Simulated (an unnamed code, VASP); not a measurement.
# One calculation of Be2CdO3, two programs

```
Be Cd O
1.0
     2.57032    0.00000    0.00000
     0.00000    2.57032    0.00000
     0.00000    0.00000    7.97647
Be Cd O
2 1 3
Direct
  0.50000 0.50000 0.84589
  0.50000 0.50000 0.15411
  0.50000 0.50000 0.50000
  0.00000 0.00000 0.00000
  0.00000 0.00000 0.70675
  0.00000 0.00000 0.29325
```

Change from the starting cell: species swapped into the MgSc3Ru2 type (P4/mmm, No. 123).

Alike in both runs: task single point; functional PBE; k mesh 6 × 6 × 2; occupations gaussian, width 0.1 eV; collinear spin.

|  | VASP | unnamed code |
| --- | --- | --- |
| version | VASP 6.6.1 | unnamed code |
| potentials or method | VASP PAW PBE potentials, release 64 (Be, Cd_sv_GW, O) | scalar-relativistic, plane waves, PAW |
| plane-wave cutoff (eV) | 700 | 420 |
| valence electrons in the cell | 42 | 42 |

|  | VASP | unnamed code | unnamed code less VASP |
| --- | --- | --- | --- |
| gap on the k mesh at the Fermi level (eV) | none | none | - |
| pressure (GPa) | -0.2 | 0.0 | +0.26 |
| net moment per atom (μB) | 0.00 | 0.00 | 0.000 |

A gap of «none» marks a metal or a gap that the smearing closes. The unnamed code's warnings: seeded moment not kept.

The k mesh is coarse, so the values compare programs but aren't converged.

Cost of the runs:

- unnamed code: 9.2 s of wall time on 1 thread of an Intel Xeon Platinum 8259CL (Skylake/Cascade Lake), started by `dft run input.yaml --threads 1 --pin off --max-ram 2560MiB --backend cpu --events-out ev --progress --plain --runs-dir out`.

Each time is that of a single run on a host shared with other jobs, which can slow it. A time includes anything else that the run computed. The unnamed code was a development build.
